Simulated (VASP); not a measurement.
A run of VASP 6.6.1 is set up as follows.

File INCAR:

```
PREC     = Accurate       # precision mode
ENCUT    = 520            # plane-wave cutoff, eV
EDIFF    = 1E-6           # SCF threshold, eV
ISMEAR   = 0              # smearing method
SIGMA    = 0.03           # smearing width, eV
LREAL    = False          # projectors in reciprocal space
LASPH    = True           # aspherical terms in the spheres
NELM     = 120            # most SCF steps
ALGO     = Normal         # electronic algorithm
ISIF     = 2              # what is computed and relaxed
LWAVE    = False          # write WAVECAR
LCHARG   = False          # write CHGCAR
LDIPOL   = True         
IDIPOL   = 3            
DIPOL    = 0.5 0.5 0.284
GGA      = PE             # functional
IVDW     = 13             # dispersion correction
NBANDS   = 15             # bands
GGA_COMPAT= False        
NELMDL   = -8
```

KPOINTS

```
regular mesh
0
Gamma
  12 12 1
```

The input POSCAR:

```
MgI2
1.0
    4.1362844994      0.0000000000      0.0000000000
   -2.0681422497      3.5821274538      0.0000000000
    0.0000000000      0.0000000000     30.5999999982
I Mg
2 1
Direct
    0.3333333333      0.6666666667      0.2295063852
    0.6666666667      0.3333333333      0.3391210658
    0.0000000000      0.0000000000      0.2843137255
```

Potentials or basis: VASP PAW PBE potentials, release 64 (I, Mg).

Run with:

```console
$ cat potpaw_PBE.64/I/POTCAR potpaw_PBE.64/Mg/POTCAR > POTCAR
$ mpirun -np 1 vasp_std > vasp.out
```

(1) What does it give for the dispersion energy per atom?

(2) What does it give for the largest force?

## Answers

(1) -0.229 eV.

(2) 0.012 eV/Å.

Cost: the PBE+D4 single point behind this (3 atoms in its input) took 3.3 min of wall time on one MPI rank of Intel Xeon (Emerald Rapids). The host was shared with other jobs.
